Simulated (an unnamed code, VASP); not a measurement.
**Two plane-wave programs on SiB2**

```
Si B
1.0
     2.67520   -4.45530    0.00000
     2.67520    4.45530    0.00000
     0.00000    0.00000    3.00838
Si B
2 4
Direct
  0.00000 0.50000 0.00000
  0.50000 0.00000 0.00000
  0.07458 0.25978 0.50000
  0.92542 0.74022 0.50000
  0.25978 0.07458 0.50000
  0.74022 0.92542 0.50000
```

Alike in both runs: functional PBE; k mesh 4 × 4 × 6; occupations gaussian, width 0.1 eV; no spin polarisation.

The unnamed code relaxed the structure, and its values are those at the end. VASP's run is a single point on that final structure, the one shown.

|  | VASP | unnamed code |
| --- | --- | --- |
| version | VASP 6.6.1 | unnamed code |
| potentials or method | VASP PAW PBE potentials, release 64 (Si, B) | scalar-relativistic, plane waves, PAW |
| plane-wave cutoff (eV) | 520 | 420 |
| valence electrons in the cell | 20 | 20 |

VASP gave:

- gap on the k mesh at the Fermi level (eV): none
- pressure (GPa): 0.0
- rms of the force components (eV/Å): 0.006

Problem. What did the unnamed code give for the same quantities?

Solution. gap on the k mesh at the Fermi level (eV): none; pressure (GPa): 0.1; rms of the force components (eV/Å): 0.010.

A gap of «none» marks a metal or a gap that the smearing closes.

Time and hardware:

|  | unnamed code | VASP |
| --- | --- | --- |
| wall time | 22 s | not given |
| run on | 1 thread | 1 core |
| processor | Arm Neoverse V1 | virtual AMD Turin |
| launch command | `dft run input.yaml --threads 1 --pin off --max-ram 2560MiB --backend cpu --events-out ev --progress --plain --runs-dir out` | `mpirun -np 1 vasp_std > vasp.out` |

Each time is that of a single run on a shared host, so it is rough. The unnamed code's time covers its whole relaxation, of 10 steps. The unnamed code was a development build. These times show the scale of the cost.
